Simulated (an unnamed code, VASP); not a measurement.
## Two plane-wave programs on As

```xyz
1
Lattice="2.9795 -0.1006 0.3238 -0.1006 2.5830 0.2619 0.3238 0.2619 2.5486" Properties=species:S:1:pos:R:3 pbc="T T T"
As    1.6013    1.3721    1.5671
```

Alike in both runs: task single point; functional PBE-based screened hybrid with a share of 0.3 of exact exchange and HFSCREEN = 0.2; k mesh 5 × 5 × 6; occupations fermi-dirac, width 0.05 eV; no spin polarisation.

|  | VASP | unnamed code |
| --- | --- | --- |
| version | VASP 6.6.1 | unnamed code |
| potentials or method | VASP PAW PBE potentials, release 64 (As) | unnamed-code PAW |
| plane-wave cutoff (eV) | 520 | 420 |
| valence electrons in the cell | 5 | 15 |

The unnamed code gave:

* gap on the k mesh at the Fermi level (eV): none
* pressure (GPa): 2.8
* traceless stress, the component that is largest in VASP (GPa): -10.25

Q: What did VASP give for the same quantities?

A: gap on the k mesh at the Fermi level (eV): none; pressure (GPa): 2.2; traceless stress, the component that is largest in VASP (GPa): -9.96.

VASP's potentials were made for PBE, not for PBE-based screened hybrid. A gap of «none» marks a metal or a gap that the smearing closes. VASP's potentials hold 5 valence electrons a cell and the unnamed code's 15, so a difference there can come from the potentials and not from the codes.

The k mesh is coarse, so the values compare programs but aren't converged.

Cost of the runs:

- unnamed code: 70 s of wall time on 1 NVIDIA H100 GPU, with 2 threads of an AMD EPYC 7R13 (Zen 3).

Each time is that of a single run on a shared host, so it is rough. A run may also have computed things that aren't shown. The unnamed code was a development build.
